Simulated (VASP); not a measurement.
Wanted: the native input for a VASP 6.6.1 run.

```yaml
Task: single point
Functional: r2SCAN
Potentials_or_basis: VASP PAW PBE potentials, release 64 (B_h, N_h)
Cutoff: 1460 eV
k_mesh: 12 × 12 × 6
Occupations: gaussian, width 0.01 eV
Spin: no spin polarisation
Dipole_correction: no
Further_INCAR_settings: ALGO = Normal; EDIFF = 1e-06; NBANDS = 16
```

BN:

```xyz
4
Lattice="2.5439 0.0000 0.0000 -1.2720 2.2031 0.0000 0.0000 0.0000 4.0816" Properties=species:S:1:pos:R:3 pbc="T T T"
B     0.0000    1.4688   -0.0004
B     1.2720    0.7344    2.0404
N     0.0000    1.4688    1.5310
N     1.2720    0.7344    3.5718
```

This cell differs from its parent crystal: uniaxial z strain -3.0%.

One way to write it, as run:

POSCAR

```
BN
1.0
    2.5439499996      0.0000000000      0.0000000000
   -1.2719749998      2.2031253256      0.0000000000
    0.0000000000      0.0000000000      4.0815808813
B N
2 2
Direct
    0.3333333333      0.6666666667     -0.0000904068
    0.6666666667      0.3333333333      0.4999095932
    0.3333333333      0.6666666667      0.3750904068
    0.6666666667      0.3333333333      0.8750904068
```

INCAR.step1

```
SYSTEM = BN
PREC = Accurate
ENCUT = 1460
ISMEAR = 0
SIGMA = 0.01
LREAL = .False.
LASPH = .True.
NELM = 120
NBANDS = 16
GGA = PE
ALGO = Normal
EDIFF = 1E-5
LWAVE = .True.
LCHARG = .False.
GGA_COMPAT = .False.
```

INCAR.step2

```
SYSTEM = BN
PREC = Accurate
ENCUT = 1460
EDIFF = 1E-6
ISMEAR = 0
SIGMA = 0.01
LREAL = .False.
LASPH = .True.
NELM = 120
ALGO = Normal
ISIF = 2
LWAVE = .False.
LCHARG = .False.
METAGGA = R2SCAN
LMIXTAU = .True.
NBANDS = 16
ISTART = 1
GGA_COMPAT = .False.
```

KPOINTS

```
regular mesh
0
Gamma
  12 12 6
  0 0 0
```

Potentials or basis: VASP PAW PBE potentials, release 64 (B_h, N_h).

Run with:

```sh
$ cat potpaw_PBE.64/B_h/POTCAR potpaw_PBE.64/N_h/POTCAR > POTCAR
$ cp INCAR.step1 INCAR
$ mpirun -np 1 vasp_std > vasp.out
$ cp INCAR.step2 INCAR
$ mpirun -np 1 vasp_std > vasp.out
```

It gave:

```json
{
 "Pressure": "12.6 GPa",
 "Band gap on the k mesh": "5.85 eV (least direct gap 8.93 eV)"
}
```

Caveat: the cell differs from its parent crystal (uniaxial z strain -3.0%); the stress differs along the axes, from 1 to 35 GPa; the structure was generated, so it needn't be the stable form of BN; the PAW data sets were made with another functional, which shifts forces and pressure a little.

Wall time 10 min on 1 thread of AMD EPYC 7R43 64-Core Processor (Zen 3), on a shared host, peak memory 0.26 GiB.
